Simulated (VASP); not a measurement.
# LuSb3 (P1) in VASP: single point with r2SCAN

Aim: the single point of LuSb3 with r2SCAN.

All numbers are computed with VASP 6.6.1; they aren't measurements. Logs are shortened: lines on timing, memory, paths and dates and some standing lists are left out, and cuts for length are marked.

### 1 The cell of the first run

The typed cell holds 4 atoms: a = 4.358 Å, b = 4.417 Å, c = 4.380 Å, α = 89.30°, β = 90.32°, γ = 90.66°.

### 2 Single point, r2SCAN

POSCAR reads:

```
LuSb3
1.0
    4.3580607300     -0.0253061200     -0.0119901300
   -0.0253061200      4.4165034700      0.0269822500
   -0.0119901300      0.0269822500      4.3795129600
Sb Lu
3 1
Direct
    0.0567190000      0.5332890000      0.4521290000
    0.4090270000      0.0055750000      0.4977420000
    0.4575540000      0.4380020000      0.9980070000
    0.0139320000      0.9790660000      0.9824920000
```

INCAR.step1 reads:

```
PREC = Accurate
ENCUT = 660
ISMEAR = -1
SIGMA = 0.1
LREAL = False
LASPH = True
NELM = 120
NBANDS = 28
GGA = PE
ALGO = Normal
EDIFF = 1E-5
LWAVE = True
LCHARG = False
GGA_COMPAT = False
```

INCAR.step2 reads:

```
PREC = Accurate
ENCUT = 660
EDIFF = 1E-6
ISMEAR = -1
SIGMA = 0.1
LREAL = False
LASPH = True
NELM = 120
ALGO = Normal
ISIF = 2
LWAVE = False
LCHARG = False
METAGGA = R2SCAN
LMIXTAU = True
NBANDS = 28
ISTART = 1
GGA_COMPAT = False
```

KPOINTS reads:

```
Automatic mesh
0
Gamma
  4 4 4
  0.5 0.5 0.5
```

Potentials or basis: VASP PAW PBE potentials, release 64 (Sb, Lu).

Started as:

```bash
$ cat potpaw_PBE.64/Sb/POTCAR potpaw_PBE.64/Lu/POTCAR > POTCAR
$ cp INCAR.step1 INCAR
$ mpirun -np 1 vasp_std > vasp.out
$ cp INCAR.step2 INCAR
$ mpirun -np 1 vasp_std > vasp.out
```

OUTCAR:

```text
PREC = Accurate
   ENCUT = 660
   EDIFF = 1E-6
   ISMEAR = -1
   LREAL = False
   LASPH = True
   NELM = 120
   ISIF = 2
   METAGGA = R2SCAN
   ISTART = 1

 ion  position               nearest neighbor table
   1  0.057  0.533  0.452-   2 2.58   3 2.69   2 2.81   4 2.84   3 2.98   4 3.07   4 3.22   3 3.30
                             4 3.36   2 3.54   3 3.57   2 3.64
   2  0.409  0.006  0.498-   1 2.58   4 2.74   1 2.81   4 2.83   3 2.89   3 2.93   3 3.32   3 3.36
                             4 3.38   4 3.48   1 3.54   1 3.64
   3  0.458  0.438  0.998-   1 2.69   4 2.79   2 2.89   2 2.93   1 2.98   4 3.09   4 3.18   1 3.30
                             2 3.32   2 3.36   4 3.39   1 3.57
   4  0.014  0.979  0.982-   2 2.74   3 2.79   2 2.83   1 2.84   1 3.07   3 3.09   3 3.18   1 3.22
                             1 3.36   2 3.38   3 3.39   2 3.48

  LATTYP: Found a triclinic cell.
 ALAT       =     6.1614599033
 B/A-ratio  =     0.7073243622
 C/A-ratio  =     1.5842291876
 COS(alpha) =     0.0002698309
 COS(beta)  =     0.6340860069
 COS(gamma) =     0.7033974584

  Lattice vectors:

 A1 = (  -4.3460706000,  -0.0016761300,  -4.3675228300)
 A2 = (  -4.3580607300,   0.0253061200,   0.0119901300)
 A3 = (  -0.0013258600,   4.3625389700,  -8.7320436700)

Analysis of symmetry for initial positions (statically):
=====================================================================
 Subroutine PRICEL returns:
 Original cell was already a primitive cell.

 Routine SETGRP: Setting up the symmetry group for a
 triclinic supercell.

 Subroutine GETGRP returns: Found  1 space group operations
 (whereof  1 operations were pure point group operations)
 out of a pool of  2 trial point group operations.

The static configuration has the point symmetry C_1 .

Analysis of symmetry for dynamics (positions and initial velocities):
=====================================================================
 Subroutine PRICEL returns:
 Original cell was already a primitive cell.

 Routine SETGRP: Setting up the symmetry group for a
 triclinic supercell.

 Subroutine GETGRP returns: Found  1 space group operations
 (whereof  1 operations were pure point group operations)
 out of a pool of  2 trial point group operations.

The dynamic configuration has the point symmetry C_1 .

 Subroutine INISYM returns: Found  1 space group operations
[... 98 lines left out ...]
   LASPH  =      T    aspherical Exc in radial PAW
   ENCUT  =  660.0 eV  48.51 Ry    6.96 a.u.   9.13  9.25  9.17*2*pi/ulx,y,z
   NELM   =    120;   NELMIN=  2; NELMDL=  0     # of ELM steps
   EDIFF  = 0.1E-05   stopping-criterion for ELM
   LREAL  =      F    real-space projection
   EDIFFG = 0.1E-04   stopping-criterion for IOM
   NSW    =      0    number of steps for IOM
   IBRION =     -1    ionic relax: 0-MD 1-quasi-New 2-CG
   NFREE  =      0    steps in history (QN), initial steepest desc. (CG)
   ISIF   =      2    stress and relaxation
   ISYM   =      2    0-nonsym 1-usesym 2-fastsym
   POTIM  = 0.5000    time-step for ionic-motion
   TEBEG  =    0.0;   TEEND  =   0.0 temperature during run
   PSTRESS=    0.0 pullay stress
   NELECT =      40.0000    total number of electrons
   NUPDOWN=      -1.0000    fix difference up-down
   EMIN   =  10.00;   EMAX   =-10.00  energy-range for DOS
   EFERMI =   0.00;   METHOD = LEGACY
   ISMEAR =    -1;   SIGMA  =   0.10  broadening in eV -4-tet -1-fermi 0-gaus
   EFERMI_NEDOS =   21; number of points for ismear=-14 and -15
   IALGO  =     38    algorithm
   IMIX   =      4    mixing-type and parameters
     AMIX     =   0.40;   BMIX     =  1.00
     AMIX_MAG =   1.60;   BMIX_MAG =  1.00
  volume/ion in A,a.u.               =      21.07       142.20
  Fermi-wavevector in a.u.,A,eV,Ry     =   1.276949  2.413084 22.185648  1.630599
  Thomas-Fermi vector in A             =   2.409576
   LORBIT       =      0    0 simple, 1 ext, 2 COOP (PROOUT), +10 PAW based schemes
   METAGGA = R2SCAN    functional components
   LHFCALC =     F    Hartree Fock is set to
   AEXX    =    0.0000 exact exchange contribution
   IVDW    =     0    specifies the selected vdW correction
   LEPSILON=     F    determine dielectric tensor
   LRPA    =     F    only Hartree local field effects (RPA)
 non-spin polarized calculation
  energy-cutoff  :      660.00
  volume of cell :       84.29
 maximum number of plane-waves:      3259
 NGX is ok and might be reduce to    40

 number of electron      39.9999998 magnetization

 Free energy of the ion-electron system (eV)
  ---------------------------------------------------
  ext. energy  EPLUGINS =         0.00000000
  ---------------------------------------------------
  free energy    TOTEN  =      -112.53429894 eV

  energy without entropy =     -112.45998670  energy(sigma->0) =     -112.49714282

 E-fermi :  10.2837     XC(G=0): -12.2121

 val. band max:       10.2663476252   @ k =   0.1250  -0.3750   0.3750
 cond. band min:      10.2844772028   @ k =  -0.1250   0.3750   0.3750
 fundamental gap:      0.0181295775
 Fermi energy:        10.2836771336

 k-point     1 :       0.1250    0.1250    0.1250
  band No.  band energies     occupation
      1     -48.1055      2.00000
      2     -18.3004      2.00000
      3     -18.2605      2.00000
      4     -18.2540      2.00000
      5      -4.9163      2.00000
      6       0.4474      2.00000
[... 733 lines left out ...]
     27      15.9857      0.00000
     28      16.8494      0.00000

 [... further k-points ...]

------------------------ aborting loop because EDIFF is reached ----------------------------------------

  FORCE on cell =-STRESS in cart. coord.  units (eV):
  Direction    XX          YY          ZZ          XY          YZ          ZX
  --------------------------------------------------------------------------------------
  -------------------------------------------------------------------------------------
  Total       16.3687021     21.0455296     21.9685298      3.3305060      0.0650033     -1.1609643
  in kB      311.1437929    400.0430748    417.5878860     63.3077854      1.2356118    -22.0681420
  external PRESSURE =     376.2582512 kB  Pullay stress =       0.0000000 kB

 VOLUME and BASIS-vectors are now :
 -----------------------------------------------------------------------------
  energy-cutoff  :      660.00
  volume of cell :       84.29
      direct lattice vectors                 reciprocal lattice vectors
     4.358060730 -0.025306120 -0.011990130     0.229469178  0.001311046  0.000620158
    -0.025306120  4.416503470  0.026982250     0.001311046  0.226439474 -0.001391508
    -0.011990130  0.026982250  4.379512960     0.000620158 -0.001391508  0.228346163

 POSITION                                       TOTAL-FORCE (eV/Angst)
 -----------------------------------------------------------------------------------
      0.22827      2.36604      1.99381        -4.439713     -1.717490      1.513463
      1.77646      0.02770      2.17511         4.816048      0.453796     -0.003420
      1.97100      1.94979      4.37712         2.946391      1.674416     -1.156936
      0.02416      4.35021      4.32909        -3.322726     -0.410723     -0.353107
 -----------------------------------------------------------------------------------
    total drift:                                0.001647     -0.012259      0.003259

  FREE ENERGIE OF THE ION-ELECTRON SYSTEM (eV)
  ---------------------------------------------------
  free  energy   TOTEN  =      -112.5342989382 eV

  energy  without entropy=     -112.4599867016  energy(sigma->0) =     -112.49714282
```

OSZICAR.step1:

```text
N       E                     dE             d eps       ncg     rms          rms(c)
DAV:   1     0.270156111055E+03    0.27016E+03   -0.17492E+04  2568   0.436E+03
DAV:   2     0.144076896314E+02   -0.25575E+03   -0.24790E+03  2156   0.653E+02
DAV:   3    -0.126176147357E+02   -0.27025E+02   -0.26221E+02  1976   0.112E+02
DAV:   4    -0.144896347431E+02   -0.18720E+01   -0.18416E+01  2740   0.259E+01
DAV:   5    -0.145445370624E+02   -0.54902E-01   -0.54726E-01  2480   0.415E+00    0.814E+00
DAV:   6    -0.142834057706E+02    0.26113E+00   -0.40204E-01  2808   0.126E+01    0.461E+00
DAV:   7    -0.142251770132E+02    0.58229E-01   -0.28063E-01  2204   0.323E+00    0.104E+00
DAV:   8    -0.142231894909E+02    0.19875E-02   -0.34574E-02  2604   0.137E+00    0.311E-01
DAV:   9    -0.142233006830E+02   -0.11119E-03   -0.23887E-03  2808   0.519E-01    0.176E-01
DAV:  10    -0.142232870311E+02    0.13652E-04   -0.56358E-04  2736   0.234E-01    0.260E-02
DAV:  11    -0.142232799708E+02    0.70603E-05   -0.82215E-05  2464   0.779E-02
   1 F= -.14223280E+02 E0= -.14183497E+02  d E =-.795658E-01
```

It took 5.8 min on 1 thread of Intel Xeon 8481C, shared host; peak memory 0.33 GiB.

Results:

```
Free energy            : -112.5343 eV
Pressure               : 37.6 GPa
Largest force          : 4.995 eV/Å
Band gap on the k mesh : zero (bands 20 and 21 overlap by 1.77 eV)
```

Forces on the atoms (eV/Å):
```
Sb  -4.440 -1.717  1.513
Sb   4.816  0.454 -0.003
Sb   2.946  1.674 -1.157
Lu  -3.323 -0.411 -0.353
```

Stress tensor (GPa, compression positive):
```
31.11  6.33 -2.21
 6.33 40.00  0.12
-2.21  0.12 41.76
```

Levels at points of the mesh, in eV from the Fermi level:
| k point | band 18 | band 19 | band 20 | band 21 | band 22 | band 23 |
| --- | --- | --- | --- | --- | --- | --- |
| (0.12, 0.12, 0.12) | -2.63 | -1.54 | -0.72 | 0.57 | 1.22 | 1.51 |

Caveat: the k points lie up to 0.36 Å⁻¹ apart, too coarse for converged energies and pressures of a metal; the PAW data sets were made with another functional, which shifts forces and pressure a little; spin-orbit coupling is left out, which moves the levels of the heavy elements.
